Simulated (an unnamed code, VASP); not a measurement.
YN: VASP beside the unnamed code

File INCAR:

```
ALGO     = Normal         # electronic algorithm
EDIFF    = 1E-8           # SCF threshold, eV
ENCUT    = 520            # plane-wave cutoff, eV
GGA      = PE             # functional
GGA_COMPAT= False        
ISIF     = 2              # what is computed and relaxed
ISMEAR   = -1             # smearing method
LASPH    = True           # aspherical terms in the spheres
LCHARG   = False          # write CHGCAR
LEFG     = True         
LREAL    = False          # projectors in reciprocal space
LWAVE    = False          # write WAVECAR
NBANDS   = 15             # bands
NELM     = 120            # most SCF steps
PREC     = Accurate       # precision mode
SIGMA    = 0.08           # smearing width, eV
```

KPOINTS

```
k-points
0
Gamma
  12 12 12
```

File POSCAR:

```
YN
1.0
    0.0000000000      2.6654596220      2.6654596220
    2.6654596220      0.0000000000      2.6654596220
    2.6654596220      2.6654596220      0.0000000000
Y N
1 1
Direct
    0.0000000000      0.0000000000      0.0000000000
    0.2500000000      0.2500000000      0.2500000000
```

Input for the unnamed code:

```yaml
crystal:
  lattice:
    - [0.0, 2.665459622, 2.665459622]
    - [2.665459622, 0.0, 2.665459622]
    - [2.665459622, 2.665459622, 0.0]
  atoms:
    - { symbol: "Y", position: [0.0, 0.0, 0.0] }
    - { symbol: "N", position: [0.25, 0.25, 0.25] }
kpoints:
  mp_grid: { grid: [12, 12, 12] }
scf:
  occupations: { method: fermi_dirac, width: 0.08 }
hamiltonian:
  xc: pbe
  pseudopotentials: { kind: paw }
output:
  forces: true
  stress: true
  eigenvalues: true
  efg: { contact_densities: true }
```

Change from the starting cell: volume scaled by 1.03, PAW files.

Alike in both runs: task electric field gradients; functional PBE; k mesh 12 × 12 × 12; occupations fermi-dirac, width 0.08 eV; no spin polarisation.

|  | VASP | unnamed code |
| --- | --- | --- |
| version | VASP 6.6.1 | unnamed code |
| potentials or method | VASP PAW PBE potentials, release 64 (Y_sv, N) | PAW with the unnamed code's default frozen-core files, scalar-relativistic |
| plane-wave cutoff (eV) | 520 | 420 |
| valence electrons in the cell | 16 | 16 |

|  | VASP | unnamed code | unnamed code less VASP |
| --- | --- | --- | --- |
| pressure (GPa) | -3.3 | -3.1 | +0.13 |
